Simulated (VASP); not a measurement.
# MoSeS in VASP: single point with HSE06

Aim: the single point of MoSeS with HSE06.

Everything below comes from runs of VASP 6.6.1. Logs are shortened: lines on timing, memory, paths and dates and some standing lists are left out, and cuts for length are marked.

## (1) The cell of the first run

The cell holds a slab with vacuum, 3 atoms: a = 3.208 Å, b = 3.208 Å, c = 24.760 Å, α = 90.00°, β = 90.00°, γ = 120.00°.

## (2) Single point, HSE06

POSCAR

```
MoSeS
1.0
    3.2080241458      0.0000000000      0.0000000000
   -1.6040120729      2.7782304062      0.0000000000
    0.0000000000      0.0000000000     24.7600000000
S Mo Se
1 1 1
Direct
    0.0000000000      0.0000000000      0.5596152190
    0.3333333333      0.6666666667      0.6207687567
    0.0000000000      0.0000000000      0.6891099329
```

INCAR.step1

```
SYSTEM = MoSeS
PREC = Accurate
ENCUT = 400
EDIFF = 1E-5
ISMEAR = 0
SIGMA = 0.04
LREAL = .FALSE.
LASPH = .TRUE.
NELM = 120
ALGO = Normal
ISIF = 2
LWAVE = .TRUE.
LCHARG = .FALSE.
LDIPOL = .TRUE.
IDIPOL = 3
DIPOL = 0.5 0.5 0.623
GGA = PE
NBANDS = 20
GGA_COMPAT = .FALSE.
NELMDL = -8
```

INCAR.step2

```
SYSTEM = MoSeS
PREC = Accurate
ENCUT = 400
EDIFF = 1E-6
ISMEAR = 0
SIGMA = 0.04
LREAL = .FALSE.
LASPH = .TRUE.
NELM = 120
ALGO = Normal
ISIF = 2
LWAVE = .FALSE.
LCHARG = .FALSE.
LDIPOL = .TRUE.
IDIPOL = 3
DIPOL = 0.5 0.5 0.623
GGA = PE
LHFCALC = .TRUE.
HFSCREEN = 0.2079
PRECFOCK = Normal
ISTART = 1
NBANDS = 20
GGA_COMPAT = .FALSE.
```

KPOINTS

```
regular mesh
0
G
  6 6 1
  0 0 0
```

Potentials or basis: VASP PAW PBE potentials, release 64 (S, Mo_sv, Se).

Command:

```
$ cat potpaw_PBE.64/S/POTCAR potpaw_PBE.64/Mo_sv/POTCAR potpaw_PBE.64/Se/POTCAR > POTCAR
$ cp INCAR.step1 INCAR
$ mpirun -np 1 vasp_std > vasp.out
$ cp INCAR.step2 INCAR
$ mpirun -np 1 vasp_std > vasp.out
```

OUTCAR:

```text
SYSTEM = MoSeS
   PREC = Accurate
   ENCUT = 400
   EDIFF = 1E-6
   ISMEAR = 0
   LREAL = .FALSE.
   LASPH = .TRUE.
   NELM = 120
   ISIF = 2
   GGA = PE
   LHFCALC = .TRUE.
   HFSCREEN = 0.2079
   PRECFOCK = Normal
   ISTART = 1

 ion  position               nearest neighbor table
   1  0.000  0.000  0.560-   2 2.39   2 2.39   2 2.39
   2  0.333  0.667  0.621-   1 2.39   1 2.39   1 2.39   3 2.51   3 2.51   3 2.51
   3  0.000  0.000  0.689-   2 2.51   2 2.51   2 2.51

  LATTYP: Found a hexagonal cell.
 ALAT       =     3.2080241458
 C/A-ratio  =     7.7181463963

  Lattice vectors:

 A1 = (   3.2080241458,   0.0000000000,   0.0000000000)
 A2 = (  -1.6040120729,   2.7782304062,   0.0000000000)
 A3 = (   0.0000000000,   0.0000000000,  24.7600000000)

Analysis of symmetry for initial positions (statically):
=====================================================================
 Subroutine PRICEL returns:
 Original cell was already a primitive cell.

 Routine SETGRP: Setting up the symmetry group for a
 hexagonal supercell.

 Subroutine GETGRP returns: Found  6 space group operations
 (whereof  6 operations were pure point group operations)
 out of a pool of 24 trial point group operations.

The static configuration has the point symmetry C_3v.

Analysis of symmetry for dynamics (positions and initial velocities):
=====================================================================
 Subroutine PRICEL returns:
 Original cell was already a primitive cell.

 Routine SETGRP: Setting up the symmetry group for a
 hexagonal supercell.

 Subroutine GETGRP returns: Found  6 space group operations
 (whereof  6 operations were pure point group operations)
 out of a pool of 24 trial point group operations.

The dynamic configuration has the point symmetry C_3v.

 Subroutine INISYM returns: Found  6 space group operations
 (whereof  6 operations are pure point group operations),
 and found     1 'primitive' translations

----------------------------------------------------------------------------------------

                                     Primitive cell

  volume of cell :     220.6767

  direct lattice vectors                    reciprocal lattice vectors
     3.208024146  0.000000000  0.000000000     0.311718352  0.179970674  0.000000000
    -1.604012073  2.778230406  0.000000000     0.000000000  0.359941349  0.000000000
     0.000000000  0.000000000 24.760000000     0.000000000  0.000000000  0.040387722

  length of vectors
     3.208024146  3.208024146 24.760000000     0.359941349  0.359941349  0.040387722

  position of ions in fractional coordinates (direct lattice)
     0.000000000  0.000000000  0.559615219
     0.333333333  0.666666667  0.620768757
     0.000000000  0.000000000  0.689109933

  ion indices of the primitive-cell ions
   primitive index   ion index
                 1           1
                 2           2
                 3           3

----------------------------------------------------------------------------------------

 KPOINTS: regular mesh

Automatic generation of k-mesh.
 Grid dimensions read from file:
 generate k-points for:    6    6    1

 Generating k-lattice:

  Cartesian coordinates                     Fractional coordinates (reciprocal lattice)
     0.051953059  0.029995112  0.000000000     0.166666667  0.000000000  0.000000000
     0.000000000  0.059990225  0.000000000     0.000000000  0.166666667  0.000000000
     0.000000000  0.000000000  0.040387722     0.000000000  0.000000000  1.000000000

  Length of vectors
     0.059990225  0.059990225  0.040387722

  Shift w.r.t. Gamma in fractional coordinates (k-lattice)
     0.000000000  0.000000000  0.000000000

 Subroutine IBZKPT returns following result:
 ===========================================

 Found      7 irreducible k-points:

 Following reciprocal coordinates:
            Coordinates               Weight
  0.000000  0.000000  0.000000      1.000000
  0.166667 -0.000000  0.000000      6.000000
  0.333333 -0.000000  0.000000      6.000000
  0.500000 -0.000000  0.000000      3.000000
  0.166667  0.166667  0.000000      6.000000
  0.333333  0.166667  0.000000     12.000000
  0.333333  0.333333  0.000000      2.000000
   k-points           NKPTS =      7   k-points in BZ     NKDIM =     36   number of bands    NBANDS=     20
   number of dos      NEDOS =    301   number of ions     NIONS =      3
   total plane-waves  NPLWV =  93312
   dimension x,y,z NGX =    24 NGY =   24 NGZ =  162
   dimension x,y,z NGXF=    48 NGYF=   48 NGZF=  324
   ions per type =               1   1   1
   NGX,Y,Z   is equivalent  to a cutoff of  12.44, 12.44, 10.88 a.u.
   NGXF,Y,Z  is equivalent  to a cutoff of  24.87, 24.87, 21.75 a.u.
 SYSTEM =  MoSeS
   PREC   = accura    normal or accurate (medium, high low for compatibility)
   ISTART =      1    job   : 0-new  1-cont  2-samecut
   ICHARG =      0    charge: 1-file 2-atom 10-const
   ISPIN  =      1    spin polarized calculation?
   LNONCOLLINEAR =      F non collinear calculations
   LSORBIT =      F    spin-orbit coupling
   LASPH  =      T    aspherical Exc in radial PAW
   ENCUT  =  400.0 eV  29.40 Ry    5.42 a.u.   5.23  5.23 40.38*2*pi/ulx,y,z
   NELM   =    120;   NELMIN=  2; NELMDL=  0     # of ELM steps
   EDIFF  = 0.1E-05   stopping-criterion for ELM
   LREAL  =      F    real-space projection
   EDIFFG = 0.1E-04   stopping-criterion for IOM
   NSW    =      0    number of steps for IOM
   IBRION =     -1    ionic relax: 0-MD 1-quasi-New 2-CG
   NFREE  =      0    steps in history (QN), initial steepest desc. (CG)
   ISIF   =      2    stress and relaxation
   ISYM   =      3    0-nonsym 1-usesym 2-fastsym
   POTIM  = 0.5000    time-step for ionic-motion
   TEBEG  =    0.0;   TEEND  =   0.0 temperature during run
   PSTRESS=    0.0 pullay stress
   NELECT =      26.0000    total number of electrons
   NUPDOWN=      -1.0000    fix difference up-down
   EMIN   =  10.00;   EMAX   =-10.00  energy-range for DOS
   EFERMI =   0.00;   METHOD = LEGACY
   ISMEAR =     0;   SIGMA  =   0.04  broadening in eV -4-tet -1-fermi 0-gaus
   EFERMI_NEDOS =   21; number of points for ismear=-14 and -15
   IALGO  =     38    algorithm
   IMIX   =      1    mixing-type and parameters
     AMIX     =   0.40;   BMIX     =  1.00
     AMIX_MAG =   1.60;   BMIX_MAG =  1.00
  volume/ion in A,a.u.               =      73.56       496.40
  Fermi-wavevector in a.u.,A,eV,Ry     =   0.802565  1.516629  8.763665  0.644111
  Thomas-Fermi vector in A             =   1.910267
   LORBIT       =      0    0 simple, 1 ext, 2 COOP (PROOUT), +10 PAW based schemes
   GGA     = PE    functional components
   LHFCALC =     T    Hartree Fock is set to
   PRECFOCK=normal    Normal, Fast or Accurate (Low or Medium for compatibility)
   ENCUT4O =  -1.0   cutoff for four orbital integrals eV
   NKREDX  =     1    reduce k-point grid by
   NKREDY  =     1    reduce k-point grid by
   NKREDZ  =     1    reduce k-point grid by
   AEXX    =    0.2500 exact exchange contribution
   HFSCREEN=    0.2079 screening length (either q_TF or 0.3 A-1)
   HFSCREENC=   0.2079 screening length for correlation (either q_TF or 0.3 A-1)
   ENCUTFOCK=  -1.0 apply spherical cutoff to Coloumb kernel
   IVDW    =     0    specifies the selected vdW correction
   LEPSILON=     F    determine dielectric tensor
   LRPA    =     F    only Hartree local field effects (RPA)
 non-spin polarized calculation
 Gauss-broadening in eV      SIGMA  =   0.04
  energy-cutoff  :      400.00
  volume of cell :      220.68
 maximum number of plane-waves:      4032
 NGX is ok and might be reduce to    24
  NGX = 16; NGY = 16; NGZ =126

 number of electron      26.0000002 magnetization

 dipolmoment           0.000000      0.000000     -0.036016 electrons x Angstroem

 Free energy of the ion-electron system (eV)
  ---------------------------------------------------
  ext. energy  EPLUGINS =         0.00000000
  ---------------------------------------------------
  free energy    TOTEN  =       -25.07286580 eV

  energy without entropy =      -25.07286580  energy(sigma->0) =      -25.07286580

 E-fermi :  -2.5830     XC(G=0):  -2.6130

 val. band max:       -2.9339192609   @ k =   0.3333   0.3333   0.0000
 cond. band min:      -0.7898272607   @ k =   0.3333   0.3333   0.0000
 fundamental gap:      2.1440920002
 Fermi energy:        -2.5830330262

 k-point     1 :       0.0000    0.0000    0.0000
  band No.  band energies     occupation
      1     -67.7310      2.00000
      2     -40.4954      2.00000
      3     -40.2310      2.00000
      4     -40.2310      2.00000
      5     -18.8355      2.00000
      6     -17.3877      2.00000
[... 12 lines left out ...]
     19       3.2180      0.00000
     20       3.2588      0.00000

 k-point     2 :       0.1667   -0.0000    0.0000
  band No.  band energies     occupation
      1     -67.7207      2.00000
      2     -40.4738      2.00000
      3     -40.3394      2.00000
      4     -40.2558      2.00000
      5     -18.3890      2.00000
      6     -17.1828      2.00000
[... 12 lines left out ...]
     19       3.7644      0.00000
     20       3.8368      0.00000

 k-point     3 :       0.3333   -0.0000    0.0000
  band No.  band energies     occupation
      1     -67.7000      2.00000
      2     -40.5512      2.00000
      3     -40.4303      2.00000
      4     -40.3053      2.00000
      5     -17.3255      2.00000
      6     -16.7149      2.00000
[... 12 lines left out ...]
     19       5.1174      0.00000
     20       5.3223      0.00000

 k-point     4 :       0.5000   -0.0000    0.0000
  band No.  band energies     occupation
      1     -67.6895      2.00000
      2     -40.6547      2.00000
      3     -40.4083      2.00000
      4     -40.3299      2.00000
      5     -16.6422      2.00000
      6     -16.4410      2.00000
[... 12 lines left out ...]
     19       5.6820      0.00000
     20       5.9235      0.00000

 k-point     5 :       0.1667    0.1667    0.0000
  band No.  band energies     occupation
      1     -67.7052      2.00000
      2     -40.4788      2.00000
      3     -40.4413      2.00000
      4     -40.3132      2.00000
      5     -17.6241      2.00000
      6     -16.8381      2.00000
[... 12 lines left out ...]
     19       4.8043      0.00000
     20       4.8467      0.00000

 k-point     6 :       0.3333    0.1667    0.0000
  band No.  band energies     occupation
      1     -67.6896      2.00000
      2     -40.6010      2.00000
      3     -40.4085      2.00000
      4     -40.3848      2.00000
      5     -16.6725      2.00000
      6     -16.4274      2.00000
[... 12 lines left out ...]
     19       5.8771      0.00000
     20       6.4856      0.00000

 k-point     7 :       0.3333    0.3333    0.0000
  band No.  band energies     occupation
      1     -67.6844      2.00000
      2     -40.5414      2.00000
      3     -40.5093      2.00000
      4     -40.3978      2.00000
      5     -16.3173      2.00000
      6     -16.2560      2.00000
[... 12 lines left out ...]
     19       5.1828      0.00000
     20       7.3603      0.00000

------------------------ aborting loop because EDIFF is reached ----------------------------------------

 vacuum level on the upper side and lower side of the slab       (xc-potential included)        -0.356         0.357

  FORCE on cell =-STRESS in cart. coord.  units (eV):
  Direction    XX          YY          ZZ          XY          YZ          ZX
  --------------------------------------------------------------------------------------
  -------------------------------------------------------------------------------------
  Total        0.0415671      0.0415671     -0.2666523      0.0000000      0.0000000      0.0000000
  in kB        0.3017894      0.3017894     -1.9359734      0.0000000      0.0000000      0.0000000
  external PRESSURE =      -0.4441315 kB  Pullay stress =       0.0000000 kB

 VOLUME and BASIS-vectors are now :
 -----------------------------------------------------------------------------
  energy-cutoff  :      400.00
  volume of cell :      220.68
      direct lattice vectors                 reciprocal lattice vectors
     3.208024146  0.000000000  0.000000000     0.311718352  0.179970674  0.000000000
    -1.604012073  2.778230406  0.000000000     0.000000000  0.359941349  0.000000000
     0.000000000  0.000000000 24.760000000     0.000000000  0.000000000  0.040387722

 POSITION                                       TOTAL-FORCE (eV/Angst)
 -----------------------------------------------------------------------------------
      0.00000      0.00000     13.85607         0.000000      0.000000     -0.029877
     -0.00000      1.85215     15.37023        -0.000000     -0.000000      0.142270
      0.00000      0.00000     17.06236         0.000000     -0.000000     -0.112392
 -----------------------------------------------------------------------------------
    total drift:                                0.000001     -0.000000     -0.000590

  FREE ENERGIE OF THE ION-ELECTRON SYSTEM (eV)
  ---------------------------------------------------
  free  energy   TOTEN  =       -25.0728658010 eV

  energy  without entropy=      -25.0728658010  energy(sigma->0) =      -25.07286580

 vacuum level on the upper side and lower side of the slab         2.736         3.468
```

It took 21 min on 1 thread of Intel Xeon Platinum 8259CL at 2.50GHz (Skylake/Cascade Lake), shared host; peak memory 0.43 GiB.

Results:

| Quantity | Value |
| --- | --- |
| Free energy | -25.0729 eV |
| Largest force | 0.142 eV/Å |
| Band gap on the k mesh | 2.14 eV |

Forces on the atoms (eV/Å):
```
S    0.000  0.000 -0.030
Mo   0.000  0.000  0.142
Se   0.000  0.000 -0.112
```

Caveat: the PAW data sets were made with another functional, which shifts forces and pressure a little.
